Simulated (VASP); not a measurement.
The system is Cd2SO.

```xyz
4
Lattice="4.1421 0.0000 0.0000 -2.0711 3.5872 0.0000 0.0000 0.0000 5.2451" Properties=species:S:1:pos:R:3 pbc="T T T"
Cd    0.0000    0.0000    1.3123
Cd    0.0000    0.0000    3.9328
S     2.0711    1.1957    2.6225
O     0.0000    2.3915    0.0000
```

The cell was generated, and may not be a known phase.

* Program: VASP 6.6.1
* Task: relaxation of cell and atoms
* Functional: PBE
* Potentials or basis: VASP PAW PBE potentials, release 64 (Cd, S, O)
* Cutoff: 600 eV
* k mesh: 4 × 4 × 3
* Occupations: gaussian, width 0.15 eV
* Spin: no spin polarisation

At the start: pressure -2.8 GPa; volume 19.48 Å³/atom.

Q: Where does the relaxation end?

A: Over 8 steps the energy falls by 371.6 meV/atom and the volume is 17.48 Å³/atom (-10.3 %); space group P-6m2 (No. 187, to 0.1 Å) before and after.

The path:
```tsv
step	energy change (eV)	largest force (eV/Å)	pressure (GPa)	volume (Å³)
1	0.0000	1.0500	-2.78	77.93
2	-1.0896	0.6361	-1.95	73.59
3	-1.3959	0.4145	4.70	66.40
4	-1.4591	0.5203	2.16	68.55
5	-1.4585	0.5106	2.41	68.31
6	-1.4793	0.0006	-1.61	71.24
7	-1.4843	0.1492	-0.46	70.32
8	-1.4864	0.0159	0.06	69.93
```

Final structure:
```
Cd S O
1.0
     3.60400    0.00000    0.00000
    -1.80200    3.12116    0.00000
     0.00000    0.00000    6.21691
Cd S O
2 1 1
Direct
  0.00000 0.00000 0.22611
  0.00000 0.00000 0.77389
  0.66667 0.33333 0.50000
  0.33333 0.66667 0.00000
```

Caveat: the k points lie up to 0.50 Å⁻¹ apart in the final cell; a cell axis changed by over 15 % at a fixed basis, so the end point is rough.

The PBE cell relaxation behind this (4 atoms in its input) needed 2.1 min on one MPI rank of Intel Xeon 8481C. Command: `mpirun -np 1 vasp_std > vasp.out`. The host was shared, so the time is rough.
